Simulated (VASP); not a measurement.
# HfZr2Te6 (R-3) in VASP: single point with PBE

Aim: the single point of HfZr2Te6 with PBE.

Everything below comes from runs of VASP 6.6.1. Logs are shortened: lines on timing, memory, paths and dates and some standing lists are left out, and cuts for length are marked.

## (1) The cell of the first run

Symmetry: R-3, No. 148, trigonal system. Conventional cell: a = 6.894 Å, b = 6.894 Å, c = 21.310 Å, α = 90.00°, β = 90.00°, γ = 120.00°. Zr (site symmetry 3) has 6 Te at 2.92 Å within 3.8 Å. Hf (site symmetry -3) has 6 Te at 2.90 Å within 3.8 Å. Within 3.8 Å of Te (site symmetry 1) lie 1 Hf at 2.90 Å and 2 Zr at 2.92 Å.

## (2) Single point, PBE

File INCAR:

```
SYSTEM = HfZr2Te6
ALGO     = Normal         ! electronic algorithm
EDIFF    = 1E-6           ! SCF threshold, eV
ENCUT    = 520            ! plane-wave cutoff, eV
GGA      = PE             ! functional
ISIF     = 2              ! what is computed and relaxed
ISMEAR   = 0              ! smearing method
LASPH    = .TRUE.         ! aspherical terms in the spheres
LCHARG   = .FALSE.        ! write CHGCAR
LREAL    = .FALSE.        ! projectors in reciprocal space
LWAVE    = .FALSE.        ! write WAVECAR
NBANDS   = 45             ! bands
NELM     = 80             ! most SCF steps
PREC     = Accurate       ! precision mode
SIGMA    = 0.1            ! smearing width, eV
```

File KPOINTS:

```
k-points
0
G
  3 3 3
  0 0 0
```

File POSCAR:

```
HfZr2Te6
1.0
    3.4468150000      1.9900196000      7.1034950000
   -3.4468150000      1.9900196000      7.1034950000
    0.0000000000     -3.9800392000      7.1034950000
Zr Hf Te
2 1 6
Direct
    0.6666880000      0.6666880000      0.6666880000
    0.3333120000      0.3333120000      0.3333120000
    0.0000000000      0.0000000000      0.0000000000
    0.4150610000      0.0838850000      0.7526080000
    0.7526080000      0.4150610000      0.0838850000
    0.0838850000      0.7526080000      0.4150610000
    0.2473920000      0.5849390000      0.9161150000
    0.5849390000      0.9161150000      0.2473920000
    0.9161150000      0.2473920000      0.5849390000
```

Potentials or basis: VASP PAW PBE potentials, release 64 (Zr_sv, Hf_pv, Te).

Run with:

```console
cat potpaw_PBE.64/Zr_sv/POTCAR potpaw_PBE.64/Hf_pv/POTCAR potpaw_PBE.64/Te/POTCAR > POTCAR
mpirun -np 1 vasp_std > vasp.out
```

OUTCAR:

```text
SYSTEM = HfZr2Te6
   EDIFF = 1E-6
   ENCUT = 520
   GGA = PE
   ISIF = 2
   ISMEAR = 0
   LASPH = .TRUE.
   LREAL = .FALSE.
   NELM = 80
   PREC = Accurate

 ion  position               nearest neighbor table
   1  0.667  0.667  0.667-   4 2.92   5 2.92   6 2.92   9 2.92   7 2.92   8 2.92
   2  0.333  0.333  0.333-   8 2.92   7 2.92   9 2.92   6 2.92   5 2.92   4 2.92
   3  0.000  0.000  0.000-   5 2.90   7 2.90   6 2.90   9 2.90   8 2.90   4 2.90
   4  0.415  0.084  0.753-   3 2.90   1 2.92   2 2.92
   5  0.753  0.415  0.084-   3 2.90   1 2.92   2 2.92
   6  0.084  0.753  0.415-   3 2.90   1 2.92   2 2.92
   7  0.247  0.585  0.916-   3 2.90   2 2.92   1 2.92
   8  0.585  0.916  0.247-   3 2.90   2 2.92   1 2.92
   9  0.916  0.247  0.585-   3 2.90   2 2.92   1 2.92

  LATTYP: Found a trigonal (rhomboedric) cell.
 ALAT       =     8.1425028626
 COS(alpha) =     0.6416147613

  Lattice vectors:

 A1 = (   3.4468150000,   1.9900196000,   7.1034950000)
 A2 = (  -3.4468150000,   1.9900196000,   7.1034950000)
 A3 = (   0.0000000000,  -3.9800392000,   7.1034950000)

Analysis of symmetry for initial positions (statically):
=====================================================================
 Subroutine PRICEL returns:
 Original cell was already a primitive cell.

 Routine SETGRP: Setting up the symmetry group for a
 trigonal (rhombohedral) supercell.

 Subroutine GETGRP returns: Found  6 space group operations
 (whereof  6 operations were pure point group operations)
 out of a pool of 12 trial point group operations.

The static configuration has the point symmetry S_6 .

Analysis of symmetry for dynamics (positions and initial velocities):
=====================================================================
 Subroutine PRICEL returns:
 Original cell was already a primitive cell.

 Routine SETGRP: Setting up the symmetry group for a
 trigonal (rhombohedral) supercell.

 Subroutine GETGRP returns: Found  6 space group operations
 (whereof  6 operations were pure point group operations)
 out of a pool of 12 trial point group operations.

The dynamic configuration has the point symmetry S_6 .

 Subroutine INISYM returns: Found  6 space group operations
 (whereof  6 operations are pure point group operations),
 and found     1 'primitive' translations

----------------------------------------------------------------------------------------

                                     Primitive cell

  volume of cell :     292.3470

  direct lattice vectors                    reciprocal lattice vectors
     3.446815000  1.990019600  7.103495000     0.145061455  0.083751269  0.046925258
    -3.446815000  1.990019600  7.103495000    -0.145061455  0.083751269  0.046925258
     0.000000000 -3.980039200  7.103495000     0.000000000 -0.167502538  0.046925258

  length of vectors
     8.142502863  8.142502863  8.142502886     0.173951374  0.173951374  0.173951372

  position of ions in fractional coordinates (direct lattice)
     0.666688000  0.666688000  0.666688000
     0.333312000  0.333312000  0.333312000
     0.000000000  0.000000000  0.000000000
     0.415061000  0.083885000  0.752608000
     0.752608000  0.415061000  0.083885000
     0.083885000  0.752608000  0.415061000
     0.247392000  0.584939000  0.916115000
     0.584939000  0.916115000  0.247392000
     0.916115000  0.247392000  0.584939000

  ion indices of the primitive-cell ions
   primitive index   ion index
                 1           1
                 2           2
                 3           3
                 4           4
                 5           5
                 6           6
                 7           7
                 8           8
                 9           9

----------------------------------------------------------------------------------------

 KPOINTS: k-points

Automatic generation of k-mesh.
 Grid dimensions read from file:
 generate k-points for:    3    3    3

 Generating k-lattice:

  Cartesian coordinates                     Fractional coordinates (reciprocal lattice)
     0.048353818  0.027917090  0.015641753     0.333333333  0.000000000  0.000000000
    -0.048353818  0.027917090  0.015641753     0.000000000  0.333333333  0.000000000
     0.000000000 -0.055834179  0.015641753     0.000000000  0.000000000  0.333333333

  Length of vectors
     0.057983791  0.057983791  0.057983791

  Shift w.r.t. Gamma in fractional coordinates (k-lattice)
     0.000000000  0.000000000  0.000000000

 Subroutine IBZKPT returns following result:
 ===========================================

 Found      6 irreducible k-points:

 Following reciprocal coordinates:
            Coordinates               Weight
  0.000000  0.000000  0.000000      1.000000
  0.333333  0.000000  0.000000      6.000000
  0.333333  0.333333  0.000000      6.000000
 -0.333333  0.333333  0.000000      6.000000
  0.333333  0.333333  0.333333      2.000000
 -0.333333  0.333333  0.333333      6.000000
   k-points           NKPTS =      6   k-points in BZ     NKDIM =      6   number of bands    NBANDS=     45
   number of dos      NEDOS =    301   number of ions     NIONS =      9
   total plane-waves  NPLWV = 262144
   dimension x,y,z NGX =    64 NGY =   64 NGZ =   64
   dimension x,y,z NGXF=   128 NGYF=  128 NGZF=  128
   ions per type =               2   1   6
   NGX,Y,Z   is equivalent  to a cutoff of  13.07, 13.07, 13.07 a.u.
   NGXF,Y,Z  is equivalent  to a cutoff of  26.13, 26.13, 26.13 a.u.
 SYSTEM =  HfZr2Te6
   PREC   = accura    normal or accurate (medium, high low for compatibility)
   ISTART =      0    job   : 0-new  1-cont  2-samecut
   ICHARG =      2    charge: 1-file 2-atom 10-const
   ISPIN  =      1    spin polarized calculation?
   LNONCOLLINEAR =      F non collinear calculations
   LSORBIT =      F    spin-orbit coupling
   LASPH  =      T    aspherical Exc in radial PAW
   ENCUT  =  520.0 eV  38.22 Ry    6.18 a.u.  15.14 15.14 15.14*2*pi/ulx,y,z
   NELM   =     80;   NELMIN=  2; NELMDL= -5     # of ELM steps
   EDIFF  = 0.1E-05   stopping-criterion for ELM
   LREAL  =      F    real-space projection
   EDIFFG = 0.1E-04   stopping-criterion for IOM
   NSW    =      0    number of steps for IOM
   IBRION =     -1    ionic relax: 0-MD 1-quasi-New 2-CG
   NFREE  =      0    steps in history (QN), initial steepest desc. (CG)
   ISIF   =      2    stress and relaxation
   ISYM   =      2    0-nonsym 1-usesym 2-fastsym
   POTIM  = 0.5000    time-step for ionic-motion
   TEBEG  =    0.0;   TEEND  =   0.0 temperature during run
   PSTRESS=    0.0 pullay stress
   NELECT =      70.0000    total number of electrons
   NUPDOWN=      -1.0000    fix difference up-down
   EMIN   =  10.00;   EMAX   =-10.00  energy-range for DOS
   EFERMI =   0.00;   METHOD = LEGACY
   ISMEAR =     0;   SIGMA  =   0.10  broadening in eV -4-tet -1-fermi 0-gaus
   EFERMI_NEDOS =   21; number of points for ismear=-14 and -15
   IALGO  =     38    algorithm
   IMIX   =      4    mixing-type and parameters
     AMIX     =   0.40;   BMIX     =  1.00
     AMIX_MAG =   1.60;   BMIX_MAG =  1.00
  volume/ion in A,a.u.               =      32.48       219.21
  Fermi-wavevector in a.u.,A,eV,Ry     =   1.016579  1.921056 14.060718  1.033434
  Thomas-Fermi vector in A             =   2.149931
   LORBIT       =      0    0 simple, 1 ext, 2 COOP (PROOUT), +10 PAW based schemes
   GGA     = PE    functional components
   LHFCALC =     F    Hartree Fock is set to
   AEXX    =    0.0000 exact exchange contribution
   IVDW    =     0    specifies the selected vdW correction
   LEPSILON=     F    determine dielectric tensor
   LRPA    =     F    only Hartree local field effects (RPA)
 non-spin polarized calculation
 Gauss-broadening in eV      SIGMA  =   0.10
  energy-cutoff  :      520.00
  volume of cell :      292.35
 maximum number of plane-waves:      7884
 NGX is ok and might be reduce to    64
   NGX = 31   NGY = 31   NGZ = 31

 number of electron      70.0000000 magnetization

 Free energy of the ion-electron system (eV)
  ---------------------------------------------------
  ext. energy  EPLUGINS =         0.00000000
  ---------------------------------------------------
  free energy    TOTEN  =       -53.68811908 eV

  energy without entropy =      -53.67350027  energy(sigma->0) =      -53.68080967

 E-fermi :   5.4653     XC(G=0):  -9.1633

 val. band max:        5.3875505694   @ k =  -0.3333   0.3333   0.0000
 cond. band min:       5.5506516717   @ k =  -0.3333   0.3333   0.0000
 fundamental gap:      0.1631011023
 Fermi energy:         5.4652788343

 k-point     1 :       0.0000    0.0000    0.0000
  band No.  band energies     occupation
      1     -44.2900      2.00000
      2     -44.2855      2.00000
      3     -26.1677      2.00000
      4     -26.1677      2.00000
      5     -26.1039      2.00000
      6     -22.3367      2.00000
[... 37 lines left out ...]
     44       7.2363      0.00000
     45       8.9813      0.00000

 k-point     2 :       0.3333    0.0000    0.0000
  band No.  band energies     occupation
      1     -44.2891      2.00000
      2     -44.2865      2.00000
      3     -26.1677      2.00000
      4     -26.1676      2.00000
      5     -26.1038      2.00000
      6     -22.3397      2.00000
[... 37 lines left out ...]
     44       7.7584      0.00000
     45       8.2786      0.00000

 k-point     3 :       0.3333    0.3333    0.0000
  band No.  band energies     occupation
      1     -44.2891      2.00000
      2     -44.2865      2.00000
      3     -26.1677      2.00000
      4     -26.1676      2.00000
      5     -26.1038      2.00000
      6     -22.3397      2.00000
[... 37 lines left out ...]
     44       7.7844      0.00000
     45       8.4326      0.00000

 k-point     4 :      -0.3333    0.3333    0.0000
  band No.  band energies     occupation
      1     -44.2878      2.00000
      2     -44.2878      2.00000
      3     -26.1677      2.00000
      4     -26.1676      2.00000
      5     -26.1038      2.00000
      6     -22.3431      2.00000
[... 37 lines left out ...]
     44       7.8788      0.00000
     45       8.5720      0.00000

 k-point     5 :       0.3333    0.3333    0.3333
  band No.  band energies     occupation
      1     -44.2900      2.00000
      2     -44.2855      2.00000
      3     -26.1677      2.00000
      4     -26.1677      2.00000
      5     -26.1039      2.00000
      6     -22.3367      2.00000
[... 37 lines left out ...]
     44       7.5333      0.00000
     45       8.5508      0.00000

 k-point     6 :      -0.3333    0.3333    0.3333
  band No.  band energies     occupation
      1     -44.2891      2.00000
      2     -44.2865      2.00000
      3     -26.1677      2.00000
      4     -26.1676      2.00000
      5     -26.1038      2.00000
      6     -22.3397      2.00000
[... 37 lines left out ...]
     44       7.7956      0.00000
     45       8.3579      0.00000

------------------------ aborting loop because EDIFF is reached ----------------------------------------

  FORCE on cell =-STRESS in cart. coord.  units (eV):
  Direction    XX          YY          ZZ          XY          YZ          ZX
  --------------------------------------------------------------------------------------
  -------------------------------------------------------------------------------------
  Total       -1.2174534     -1.2174534      0.5473607     -0.0000000      0.0000000      0.0000000
  in kB       -6.6721264     -6.6721266      2.9997533     -0.0000000      0.0000000      0.0000000
  external PRESSURE =      -3.4481666 kB  Pullay stress =       0.0000000 kB

 VOLUME and BASIS-vectors are now :
 -----------------------------------------------------------------------------
  energy-cutoff  :      520.00
  volume of cell :      292.35
      direct lattice vectors                 reciprocal lattice vectors
     3.446815000  1.990019600  7.103495000     0.145061455  0.083751269  0.046925258
    -3.446815000  1.990019600  7.103495000    -0.145061455  0.083751269  0.046925258
     0.000000000 -3.980039200  7.103495000     0.000000000 -0.167502538  0.046925258

 POSITION                                       TOTAL-FORCE (eV/Angst)
 -----------------------------------------------------------------------------------
      0.00000      0.00000     14.20744        -0.000000     -0.000000     -0.000837
      0.00000      0.00000      7.10304        -0.000000      0.000000      0.000837
      0.00000      0.00000      0.00000        -0.000000      0.000000      0.000000
      1.14150     -2.00250      8.89041        -0.021147     -0.036638      0.039326
      1.16346      1.98982      8.89041         0.042303      0.000005      0.039326
     -2.30496      0.01268      8.89041        -0.021155      0.036633      0.039326
     -1.16346     -1.98982     12.42008        -0.042303     -0.000005     -0.039326
     -1.14150      2.00250     12.42008         0.021147      0.036638     -0.039326
      2.30496     -0.01268     12.42008         0.021155     -0.036633     -0.039326
 -----------------------------------------------------------------------------------
    total drift:                                0.000000      0.000000      0.000000

  FREE ENERGIE OF THE ION-ELECTRON SYSTEM (eV)
  ---------------------------------------------------
  free  energy   TOTEN  =       -53.6881190769 eV

  energy  without entropy=      -53.6735002702  energy(sigma->0) =      -53.68080967
```

Wall time 70 s (1 thread of Intel Xeon 6975P-C (Granite Rapids), shared host); peak memory 0.57 GiB.

What came out:

- Free energy: -53.6881 eV
- Pressure: -0.3 GPa
- Largest force: 0.058 eV/Å
- Band gap on the k mesh: zero (band 35 reaches 5.77 eV, above the bottom of band 36 at 5.39 eV)

Forces on the atoms (eV/Å):
```
Zr   0.000  0.000 -0.001
Zr   0.000  0.000  0.001
Hf   0.000  0.000  0.000
Te  -0.021 -0.037  0.039
Te   0.042  0.000  0.039
Te  -0.021  0.037  0.039
Te  -0.042  0.000 -0.039
Te   0.021  0.037 -0.039
Te   0.021 -0.037 -0.039
```

Caveat: the k points lie up to 0.36 Å⁻¹ apart; spin-orbit coupling is left out, which moves the levels of the heavy elements.
